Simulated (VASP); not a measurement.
# Mn2S3 (P6/mmm) in VASP: further runs, part 2 of 2

VASP 6.6.1. The steps go on from the part before.

### Step 4. Single point, PBE, collinear spin, ferromagnetic start

This run uses another cell than the first one, of 16.69 Å³/atom.

The input, INCAR:

```
SYSTEM = Mn2S3
PREC = Accurate ; ENCUT = 500
EDIFF = 1E-6 ; ISMEAR = 0
SIGMA = 0.15 ; LREAL = .False.
LASPH = .True. ; NELM = 200
ALGO = Normal ; ISIF = 2
LWAVE = .False. ; LCHARG = .False.
ISPIN = 2 ; MAGMOM = 4 4 0 0 0
LORBIT = 11 ; LMAXMIX = 4
GGA = PE ; NBANDS = 34
GGA_COMPAT = .False.
```

The input, KPOINTS:

```
regular mesh
0
Gamma
  3 3 2
  0 0 0
```

The input, POSCAR:

```
Mn2S3
1.0
    4.4945151723      0.0000000000      0.0000000000
   -2.2472575862      3.8923643169      0.0000000000
    0.0000000000      0.0000000000      4.7707743677
Mn S
2 3
Direct
    0.3333333333      0.6666666667      0.5000000000
    0.6666666667      0.3333333333      0.5000000000
    0.3333333333      0.6666666667      0.0000000000
    0.6666666667      0.3333333333      0.0000000000
    0.0000000000      0.0000000000      0.5000000000
```

Potentials or basis: VASP PAW PBE potentials, release 64 (Mn_pv, S).

On the command line:

```
cat potpaw_PBE.64/Mn_pv/POTCAR potpaw_PBE.64/S/POTCAR > POTCAR
mpirun -np 1 vasp_std > vasp.out
```

OUTCAR:

```text
SYSTEM = Mn2S3
   PREC = Accurate
   ENCUT = 500
   EDIFF = 1E-6
   ISMEAR = 0
   LREAL = .False.
   LASPH = .True.
   NELM = 200
   ISIF = 2
   ISPIN = 2
   LORBIT = 11
   GGA = PE

 ion  position               nearest neighbor table
   1  0.333  0.667  0.500-   3 2.39   3 2.39   2 2.59   2 2.59   5 2.59   5 2.59   5 2.59   2 2.59

   2  0.667  0.333  0.500-   4 2.39   4 2.39   1 2.59   1 2.59   5 2.59   5 2.59   5 2.59   1 2.59

   3  0.333  0.667  0.000-   1 2.39   1 2.39   4 2.59   4 2.59   4 2.59
   4  0.667  0.333  0.000-   2 2.39   2 2.39   3 2.59   3 2.59   3 2.59
   5  0.000  0.000  0.500-   1 2.59   2 2.59   2 2.59   1 2.59   2 2.59   1 2.59

  LATTYP: Found a hexagonal cell.
 ALAT       =     4.4945151723
 C/A-ratio  =     1.0614658500

  Lattice vectors:

[... 637 lines left out ...]

  FORCE on cell =-STRESS in cart. coord.  units (eV):
  Direction    XX          YY          ZZ          XY          YZ          ZX
  --------------------------------------------------------------------------------------
  -------------------------------------------------------------------------------------
  Total        0.0122774      0.0122774     -0.0018155     -0.0000000      0.0000000      0.0000000
  in kB        0.2356849      0.2356849     -0.0348524     -0.0000000      0.0000000      0.0000000
  external PRESSURE =       0.1455058 kB  Pullay stress =       0.0000000 kB

 VOLUME and BASIS-vectors are now :
 -----------------------------------------------------------------------------
  energy-cutoff  :      500.00
  volume of cell :       83.46
      direct lattice vectors                 reciprocal lattice vectors
     4.494515172  0.000000000  0.000000000     0.222493408  0.128456629  0.000000000
    -2.247257586  3.892364317  0.000000000     0.000000000  0.256913259  0.000000000
     0.000000000  0.000000000  4.770774368     0.000000000  0.000000000  0.209609578

 POSITION                                       TOTAL-FORCE (eV/Angst)
 -----------------------------------------------------------------------------------
     -0.00000      2.59491      2.38539         0.000000      0.000000     -0.000000
      2.24726      1.29745      2.38539        -0.000000     -0.000000      0.000000
     -0.00000      2.59491      0.00000         0.000000      0.000000      0.000000
      2.24726      1.29745      0.00000         0.000000     -0.000000     -0.000000
      0.00000      0.00000      2.38539         0.000000     -0.000000      0.000000
 -----------------------------------------------------------------------------------
    total drift:                                0.000000      0.000000     -0.000000

  FREE ENERGIE OF THE ION-ELECTRON SYSTEM (eV)
  ---------------------------------------------------
  free  energy   TOTEN  =       -29.3443168045 eV

  energy  without entropy=      -29.2823116691  energy(sigma->0) =      -29.31331424

 total charge

# of ion       s       p       d       tot
------------------------------------------
    1        0.271   6.228   5.082  11.581
    2        0.271   6.228   5.082  11.581
    3        1.401   2.187   0.000   3.588
    4        1.401   2.187   0.000   3.588
    5        1.335   2.296   0.000   3.631
--------------------------------------------------
tot          4.679  19.127  10.164  33.970

 magnetization (x)

# of ion       s       p       d       tot
------------------------------------------
    1        0.033   0.047   3.360   3.440
    2        0.033   0.047   3.360   3.440
    3        0.017   0.046   0.000   0.063
    4        0.017   0.046   0.000   0.063
    5        0.029   0.083   0.000   0.112
--------------------------------------------------
tot          0.129   0.270   6.721   7.120
```

stdout:

```text
POSCAR found type information on POSCAR MnS
 POSCAR found :  2 types and       5 ions
 scaLAPACK will be used
 LDA part: xc-table for (Slater+PW92), standard interpolation
 POSCAR, INCAR and KPOINTS ok, starting setup
 FFT: planning ... GRIDC
 FFT: planning ... GRID_SOFT
 FFT: planning ... GRID
 WAVECAR not read
 entering main loop
```

It took 41 s on 1 thread of Intel Xeon 8481C, shared host; peak memory 0.23 GiB.

Results:

| Quantity | Value |
| --- | --- |
| Free energy | -29.3443 eV |
| Pressure | 0.0 GPa |
| Net moment | 7.67 μB per cell |
| Site moments | Mn +3.44; S +0.06, +0.11 (each value once) μB |
| Valence electrons inside the program's atomic spheres | Mn 11.58; S 3.59, 3.63 (each value once) |

Caveat: the k points lie up to 0.66 Å⁻¹ apart; the run started ferromagnetic, and an antiferromagnetic order may lie lower in energy.
